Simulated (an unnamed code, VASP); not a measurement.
Au: VASP beside the unnamed code

```xyz
2
Lattice="1.5242 -2.7604 0.0000 1.5242 2.7604 0.0000 0.0000 0.0000 5.0889" Properties=species:S:1:pos:R:3 pbc="T T T"
Au    1.5242   -0.9127    1.2722
Au    1.5242    0.9127    3.8167
```

Change from the starting cell: strain +0.080 along x and y, +0.040 along z, atoms carried along.

Alike in both runs: task single point; functional PBEsol; k mesh 20 × 20 × 10; occupations gaussian, width 0.15 eV; no spin polarisation.

```csv
,VASP,unnamed code
version,VASP 6.6.1,unnamed code
potentials or method,"VASP PAW PBE potentials, release 64 (Au)","scalar-relativistic, plane waves, PAW"
plane-wave cutoff (eV),520,420
valence electrons in the cell,22,38
```

|  | VASP | unnamed code | unnamed code less VASP |
| --- | --- | --- | --- |
| gap on the k mesh at the Fermi level (eV) | none | none | - |
| pressure (GPa) | -20.1 | -20.1 | +0.07 |
| traceless stress, the component that is largest in VASP (GPa) | 0.61 | 0.63 | +0.016 |
| rms of the force components (eV/Å) | 0.010 | 0.010 | -0.0001 |

VASP's potentials were made for PBE, not for PBEsol. Atom by atom the forces differ by 0.000 eV/Å (rms over components). A gap of «none» marks a metal or a gap that the smearing closes. VASP's potentials hold 22 valence electrons a cell and the unnamed code's 38, so a difference there can come from the potentials and not from the codes.

Neither program's run includes spin-orbit coupling.

Run times:

|  | VASP | unnamed code |
| --- | --- | --- |
| wall time | not given | 12 s |
| run on | 1 core | 1 thread |
| processor | virtual AMD Turin | Intel Xeon 6975P-C (Granite Rapids) |
| launch command | `mpirun -np 1 vasp_std > vasp.out` | `dft run input.yaml --threads 1 --pin off --max-ram 2560MiB --backend cpu --events-out ev --progress --plain --runs-dir out` |

Each run was timed once on a host shared with other jobs, which can slow it. A time includes anything else that the run computed. The unnamed code was a development build.
